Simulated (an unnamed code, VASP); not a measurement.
## InGaTe3 in VASP and in the unnamed code

```
In Ga Te
1.0
     5.37431    0.00000    0.00000
    -2.68716    4.65429    0.00000
     0.00000    0.00000    8.86933
In Ga Te
1 1 3
Direct
  0.00000 0.00000 0.46300
  0.00000 0.00000 0.15792
  0.33333 0.66667 0.57309
  0.66667 0.33333 0.57309
  0.00000 0.00000 0.88775
```

Alike in both runs: functional PBE; k mesh 12 × 12 × 4; occupations gaussian, width 0.1 eV; no spin polarisation.

The unnamed code relaxed the structure, and its values are those at the end. VASP's run is a single point on that final structure, the one shown.

|  | VASP | unnamed code |
| --- | --- | --- |
| version | VASP 6.6.1 | unnamed code |
| potentials or method | VASP PAW PBE potentials, release 64 (In_d, Ga_d, Te) | scalar-relativistic, plane waves, PAW |
| plane-wave cutoff (eV) | 520 | 420 |
| valence electrons in the cell | 44 | 74 |

The unnamed code gave:

| Item | Value |
| --- | --- |
| gap on the k mesh at the Fermi level (eV) | none |
| pressure (GPa) | 0.0 |
| rms of the force components (eV/Å) | 0.001 |

Q: Estimate VASP's values.

A: gap on the k mesh at the Fermi level (eV): none; pressure (GPa): 0.0; rms of the force components (eV/Å): 0.004.

A gap of «none» marks a metal or a gap that the smearing closes. VASP's potentials hold 44 valence electrons a cell and the unnamed code's 74, so a difference there can come from the potentials and not from the codes.

Neither program's run includes spin-orbit coupling.

Cost of the runs:

- unnamed code: 124 s of wall time on 1 thread of an AMD EPYC 9R45 (Zen 5), started by `dft run input.yaml --threads 1 --pin off --max-ram 2560MiB --backend cpu --events-out ev --progress --plain --runs-dir out`.

Each run was timed once on a shared host, so it is rough. The unnamed code's time covers its whole relaxation, of 7 steps. The unnamed code was a development build. These times show the scale of the cost.
